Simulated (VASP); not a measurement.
ZnCd2S3, 6 atoms in the cell. The structure is tetragonal, space group P4/mmm (No. 123). The conventional cell has a = 4.096 Å, b = 4.096 Å, c = 8.433 Å, α = 90.00°, β = 90.00°, γ = 90.00°. Zn (site symmetry 4/mmm) has 4 S at 2.05 Å within 2.7 Å. Cd (site symmetry mmm) has 4 Cd at 2.90 Å within 3.8 Å. S (site symmetry mmm) has 2 Zn at 2.05 Å and 2 S at 2.05 Å within 2.7 Å. S (site symmetry 4/mmm) has 4 S at 2.05 Å within 2.7 Å. The cell was generated, and may not be a known phase.

- Program: VASP 6.6.1
- Task: single point
- Functional: PBE
- Potentials or basis: VASP PAW PBE potentials, release 64 (Zn, Cd, S)
- Cutoff: 520 eV
- k mesh: 4 × 4 × 2
- Occupations: gaussian, width 0.1 eV
- Spin: no spin polarisation
- Dipole correction: no
- Further INCAR settings: ALGO = Normal; EDIFF = 1e-06; NBANDS = 36

Potentials or basis: VASP PAW PBE potentials, release 64 (Zn, Cd, S).

Launch:

```sh
$ cat potpaw_PBE.64/Zn/POTCAR potpaw_PBE.64/Cd/POTCAR potpaw_PBE.64/S/POTCAR > POTCAR
$ mpirun -np 1 vasp_std > vasp.out
```

Hardware: 1 thread of AMD EPYC 9R45 96-Core Processor (Zen 5) (shared host).

Problem. How long does it take, and how much memory?

Solution. Wall time 33 s on 1 thread of AMD EPYC 9R45 96-Core Processor (Zen 5), with other jobs on the host, peak memory 0.22 GiB. Counts: scf iterations 17, k points 12.
